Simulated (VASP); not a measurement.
# BeGeSb2 (P-4m2) in VASP: further runs, part 2 of 2

VASP 6.6.1. Earlier steps stand in the parts before.

## Step 4: Single point, r2SCAN+rVV10

File POSCAR:

```
BeGeSb2
1.0
    4.1745184527      0.0000000000      0.0000000000
    0.0000000000      4.1745184527      0.0000000000
    0.0000000000      0.0000000000      5.8346868276
Be Sb Ge
1 2 1
Direct
    0.0000000000      0.0000000000      0.0000000000
    0.0000000000      0.5000000000      0.2194401828
    0.5000000000      0.0000000000      0.7805598172
    0.5000000000      0.5000000000      0.5000000000
```

File INCAR.step1:

```
SYSTEM = BeGeSb2
ALGO = Normal
EDIFF = 1E-4
ENCUT = 520
GGA = PE
ISMEAR = -1
LASPH = .True.
LCHARG = .False.
LREAL = .False.
LWAVE = .True.
NBANDS = 21
NELM = 80
PREC = Accurate
SIGMA = 0.02
```

File INCAR.step2:

```
SYSTEM = BeGeSb2
ALGO = Normal
BPARAM = 11.95
CPARAM = 0.0093
EDIFF = 1E-6
ENCUT = 520
ISIF = 2
ISMEAR = -1
ISTART = 1
IVDW_NL = 2
LASPH = .True.
LCHARG = .False.
LMIXTAU = .True.
LREAL = .False.
LUSE_VDW = .True.
LWAVE = .False.
METAGGA = R2SCAN
NBANDS = 21
NELM = 80
PREC = Accurate
SIGMA = 0.02
```

File KPOINTS:

```
k-points
0
Gamma
  4 4 4
  0 0 0
```

Potentials or basis: VASP PAW PBE potentials, release 64 (Be, Sb, Ge_d).

Command:

```sh
$ cat potpaw_PBE.64/Be/POTCAR potpaw_PBE.64/Sb/POTCAR potpaw_PBE.64/Ge_d/POTCAR > POTCAR
$ cp INCAR.step1 INCAR
$ mpirun -np 1 vasp_std > vasp.out
$ cp INCAR.step2 INCAR
$ mpirun -np 1 vasp_std > vasp.out
```

OUTCAR:

```text
SYSTEM = BeGeSb2
   BPARAM = 11.95
   EDIFF = 1E-6
   ENCUT = 520
   ISIF = 2
   ISMEAR = -1
   ISTART = 1
   IVDW_NL = 2
   LASPH = .True.
   LREAL = .False.
   METAGGA = R2SCAN
   NELM = 80
   PREC = Accurate

 ion  position               nearest neighbor table
   1  0.000  0.000  0.000-   2 2.45   3 2.45   2 2.45   3 2.45
   2  0.000  0.500  0.219-   1 2.45   1 2.45   4 2.65   4 2.65
   3  0.500  0.000  0.781-   1 2.45   1 2.45   4 2.65   4 2.65
   4  0.500  0.500  0.500-   2 2.65   3 2.65   3 2.65   2 2.65

  LATTYP: Found a simple tetragonal cell.
[... 625 lines left out ...]
  --------------------------------------------------------------------------------------
  -------------------------------------------------------------------------------------
  Total       -0.0632607     -0.0632607     -0.4571997      0.0000000      0.0000000     -0.0000000
  in kB       -0.9968147     -0.9968147     -7.2042071      0.0000000      0.0000000     -0.0000000
  external PRESSURE =      -3.0659455 kB  Pullay stress =       0.0000000 kB

 VOLUME and BASIS-vectors are now :
 -----------------------------------------------------------------------------
  energy-cutoff  :      520.00
  volume of cell :      101.68
      direct lattice vectors                 reciprocal lattice vectors
     4.174518453  0.000000000  0.000000000     0.239548588  0.000000000  0.000000000
     0.000000000  4.174518453  0.000000000     0.000000000  0.239548588  0.000000000
     0.000000000  0.000000000  5.834686828     0.000000000  0.000000000  0.171388804

 POSITION                                       TOTAL-FORCE (eV/Angst)
 -----------------------------------------------------------------------------------
      0.00000      0.00000      0.00000         0.000000     -0.000000      0.000000
      0.00000      2.08726      1.28036        -0.000000     -0.000000     -0.047500
      2.08726      0.00000      4.55432         0.000000     -0.000000      0.047500
      2.08726      2.08726      2.91734         0.000000      0.000000      0.000000
 -----------------------------------------------------------------------------------
    total drift:                                0.000000      0.000000     -0.000000

  FREE ENERGIE OF THE ION-ELECTRON SYSTEM (eV)
  ---------------------------------------------------
  free  energy   TOTEN  =       -68.6928093948 eV

  energy  without entropy=      -68.6918526408  energy(sigma->0) =      -68.69233102
```

OUTCAR.step1:

```text
SYSTEM = BeGeSb2
   EDIFF = 1E-4
   ENCUT = 520
   GGA = PE
   ISMEAR = -1
   LASPH = .True.
   LREAL = .False.
   NELM = 80
[... 650 lines left out ...]
      0.00000      2.08726      1.28036         0.000000      0.000000     -0.276186
      2.08726      0.00000      4.55432         0.000000      0.000000      0.276186
      2.08726      2.08726      2.91734         0.000000     -0.000000     -0.000000
 -----------------------------------------------------------------------------------
    total drift:                                0.000000      0.000000     -0.000000

  FREE ENERGIE OF THE ION-ELECTRON SYSTEM (eV)
  ---------------------------------------------------
  free  energy   TOTEN  =       -16.2548898064 eV

  energy  without entropy=      -16.2533463723  energy(sigma->0) =      -16.25411809
```

Wall time 2.7 min (1 thread of Intel Xeon 8259CL, shared host); peak memory 0.43 GiB.

Results:

- Free energy: -68.6928 eV
- Pressure: -0.3 GPa
- Largest force: 0.048 eV/Å
- Band gap on the k mesh: zero (bands 13 and 14 overlap by 0.43 eV)

Forces in eV/Å, atoms in the order of the input:
```
Be   0.000  0.000  0.000
Sb   0.000  0.000 -0.048
Sb   0.000  0.000  0.048
Ge   0.000  0.000  0.000
```

Levels at points of the mesh, in eV from the Fermi level:
```tsv
k point	band 10	band 11	band 12	band 13	band 14	band 15	band 16	band 17
(0.00, 0.00, 0.00)	-2.87	-0.11	0.26	0.26	0.38	1.85	2.78	2.78
(0.50, 0.00, 0.00)	-3.90	-3.08	-1.67	-0.90	1.92	3.62	4.14	4.45
(0.50, 0.50, 0.00)	-3.38	-2.79	-2.79	-1.92	-0.16	1.43	1.43	3.01
(0.00, 0.00, 0.50)	-2.03	-2.03	-1.57	-1.57	1.33	1.45	3.78	4.14
(0.50, 0.00, 0.50)	-1.56	-1.51	-0.82	-0.66	0.00	2.96	3.24	3.99
(0.50, 0.50, 0.50)	-4.41	-3.47	-3.47	-2.81	3.42	4.23	4.36	4.36
```

Caveat: the k points lie up to 0.38 Å⁻¹ apart; semilocal functionals underestimate gaps, and a narrow one can read as zero; the PAW data sets were made with another functional, which shifts forces and pressure a little; spin-orbit coupling is left out, which moves the levels of the heavy elements.
